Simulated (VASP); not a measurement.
## Si32C33 (a cell with a defect): single point with r2SCAN

Si32C33 (a cell with a defect):

```xyz
65
Lattice="8.7137 0.0000 0.0000 0.0000 8.7137 0.0000 0.0000 0.0000 8.7137" Properties=species:S:1:pos:R:3 pbc="T T T"
Si    0.0132    0.0056    0.0067
Si    0.0224    0.0097    4.3574
Si    0.0222    4.3571    0.0110
Si    0.0235    4.3599    4.3616
Si    4.3569    0.0272    0.0280
Si    4.3712    0.0051    4.3678
Si    4.3718    4.3667    0.0058
Si    4.1069    4.0972    4.0989
Si    2.1835    2.1783    8.7077
Si    2.1353    2.1137    4.3425
Si    2.1905    6.5400    0.0241
Si    2.2190    6.5299    4.3691
Si    6.5462    2.1825    0.0002
Si    6.5464    2.1744    4.3636
Si    6.5456    6.5555    0.0086
Si    6.6636    6.6023    4.3559
Si    2.1840    8.7067    2.1797
Si    2.1907    0.0228    6.5407
Si    2.1363    4.3416    2.1148
Si    2.2186    4.3677    6.5320
Si    6.5458    8.7129    2.1833
Si    6.5458    0.0068    6.5569
Si    6.5463    4.3626    2.1761
Si    6.6637    4.3546    6.6017
Si    8.7109    2.1710    2.1719
Si    0.0141    2.1761    6.5424
Si    0.0142    6.5413    2.1778
Si    0.0466    6.5469    6.5481
Si    4.3607    2.1415    2.1426
Si    4.3722    2.1660    6.5284
Si    4.3723    6.5279    2.1669
Si    4.3355    6.6028    6.6038
C     1.1014    1.0933    1.0948
C     1.0782    1.0801    5.4588
C     1.0781    5.4578    1.0818
C     1.1228    5.4503    5.4517
C     5.4646    1.0944    1.0956
C     5.4700    1.0900    5.4514
C     5.4701    5.4499    1.0915
C     4.5648    5.2693    5.2699
C     3.2795    3.2599    1.0803
C     3.1995    3.1568    5.4422
C     3.2834    7.6364    1.1052
C     3.2757    7.6758    5.4546
C     7.6340    3.2736    1.0916
C     7.6464    3.2678    5.4466
C     7.6412    7.6363    1.1015
C     7.6898    7.6696    5.4755
C     3.2797    1.0793    3.2617
C     3.2832    1.1037    7.6373
C     3.2011    5.4405    3.1584
C     3.2754    5.4538    7.6772
C     7.6342    1.0902    3.2746
C     7.6411    1.1002    7.6378
C     7.6463    5.4460    3.2698
C     7.6891    5.4745    7.6702
C     1.0912    3.2575    3.2587
C     1.1065    3.2790    7.6253
C     1.1074    7.6236    3.2804
C     1.1214    7.6402    7.6413
C     5.4646    3.2206    3.2222
C     5.4679    3.2897    7.6068
C     5.4679    7.6063    3.2904
C     5.4453    7.6869    7.6883
C     5.7701    5.7239    5.7238
```

```
Program                : VASP 6.6.1
Task                   : single point
Functional             : r2SCAN
Potentials or basis    : VASP PAW PBE potentials, release 64 (Si, C)
Cutoff                 : 520 eV
k mesh                 : 1 × 1 × 1, shifted
Occupations            : fermi-dirac, width 0.05 eV
Spin                   : no spin polarisation
Dipole correction      : no
Further INCAR settings : LREAL = Auto; ALGO = Normal; EDIFF = 1e-06; NBANDS = 168; ISYM = 0
```

```
Pressure               : 3.4 GPa
Largest force          : 0.329 eV/Å
Band gap on the k mesh : 0.68 eV
```

Forces in eV/Å, atoms in the order of the input:
```
Si   0.056  0.030  0.037
Si   0.052  0.023  0.142
Si   0.045  0.128  0.025
Si   0.094 -0.007 -0.020
Si   0.215  0.011  0.018
Si   0.065  0.025  0.022
Si   0.051  0.018  0.034
Si   0.193  0.140  0.154
Si   0.073  0.055  0.034
Si   0.100  0.139  0.142
Si   0.030  0.085  0.034
Si  -0.020  0.014 -0.028
Si   0.009  0.024  0.073
Si  -0.028  0.039  0.000
Si   0.039  0.096  0.025
Si  -0.058  0.023  0.171
Si   0.068  0.031  0.060
Si   0.028  0.028  0.087
Si   0.086  0.133  0.141
Si  -0.025 -0.029  0.005
Si   0.021  0.070  0.024
Si   0.037  0.034  0.096
Si  -0.022 -0.002  0.044
Si  -0.064  0.181  0.037
Si   0.056  0.068  0.071
Si   0.092  0.041  0.075
Si   0.090  0.071  0.041
Si   0.034  0.087  0.082
Si   0.123  0.067  0.069
Si   0.010  0.042  0.019
Si   0.015  0.008  0.050
Si   0.151 -0.205 -0.208
C   -0.052 -0.047 -0.050
C   -0.044 -0.051 -0.117
C   -0.037 -0.115 -0.058
C   -0.028 -0.051 -0.049
C   -0.098 -0.060 -0.069
C   -0.040 -0.022 -0.049
C   -0.045 -0.040 -0.029
C   -0.089 -0.155 -0.152
C   -0.078 -0.063 -0.075
C   -0.050 -0.046 -0.068
C   -0.080 -0.063 -0.027
C    0.008 -0.015  0.037
C   -0.023 -0.045 -0.039
C   -0.053  0.003 -0.059
C   -0.035 -0.065 -0.012
C   -0.050 -0.049 -0.160
C   -0.091 -0.068 -0.076
C   -0.079 -0.012 -0.064
C   -0.068 -0.056 -0.054
C    0.018  0.031 -0.017
C   -0.026 -0.038 -0.052
C   -0.035 -0.014 -0.074
C   -0.055 -0.068 -0.004
C   -0.046 -0.164 -0.047
C   -0.091 -0.052 -0.061
C   -0.055 -0.077 -0.048
C   -0.062 -0.044 -0.080
C   -0.050 -0.044 -0.045
C   -0.153 -0.070 -0.070
C   -0.032 -0.033 -0.022
C   -0.038 -0.018 -0.028
C   -0.037  0.111  0.116
C    0.076  0.032  0.044
```

Stress tensor (GPa, compression positive):
```
2.88 1.12 1.12
1.12 3.68 2.19
1.12 2.19 3.67
```

Levels at points of the mesh, in eV from the valence-band top:
| k point | band 127 | band 128 | band 129 | band 130 | band 131 | band 132 | band 133 | band 134 |
| --- | --- | --- | --- | --- | --- | --- | --- | --- |
| (0.25, 0.25, 0.25) | -1.70 | -1.59 | -1.57 | -0.14 | 1.12 | 1.13 | 1.42 | 1.74 |

Run time: 24 min on 1 thread of Intel(R) Xeon(R) 6975P-C (Granite Rapids), on a shared host, peak memory 0.9 GiB.

Caveat: the PAW data sets were made with another functional, which shifts forces and pressure a little.
